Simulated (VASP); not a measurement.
Wanted: the native input for a VASP 6.6.1 run.

* Task: single point
* Functional: PBE
* Potentials or basis: VASP PAW PBE potentials, release 64 (Ir)
* Cutoff: 500 eV
* k mesh: 24 × 24 × 24
* Occupations: gaussian, width 0.1 eV
* Spin: no spin polarisation
* Dipole correction: no
* Further INCAR settings: ALGO = Normal; EDIFF = 1e-06; NBANDS = 10

The structure of Ir lies in POSCAR:

```
Ir
1.0
    0.0000000000      1.9156000000      1.9156000000
    1.9156000000      0.0000000000      1.9156000000
    1.9156000000      1.9156000000      0.0000000000
Ir
1
Direct
    0.0000000000      0.0000000000      0.0000000000
```

One way to write it, as run:

INCAR

```
PREC = Accurate
ENCUT = 500
EDIFF = 1E-6
ISMEAR = 0
SIGMA = 0.1
LREAL = F
LASPH = T
NELM = 120
ALGO = Normal
ISIF = 2
LWAVE = F
LCHARG = F
GGA = PE
NBANDS = 10
GGA_COMPAT = F
```

KPOINTS

```
Automatic mesh
0
Gamma
  24 24 24
```

Potentials or basis: VASP PAW PBE potentials, release 64 (Ir).

Run with:

```console
$ cat potpaw_PBE.64/Ir/POTCAR > POTCAR
$ mpirun -np 1 vasp_std > vasp.out
```

Results of the run:

```yaml
Pressure: 12.2 GPa
Band_gap_on_the_k_mesh: zero (an odd number of electrons rules out a gap without spin polarisation)
```

Caveat: the cell stands under pressure; spin-orbit coupling is left out, which moves the levels of the heavy elements.

Run time: 63 s on 1 thread of Intel(R) Xeon(R) Processor (Emerald Rapids) (shared host), peak memory 0.18 GiB.
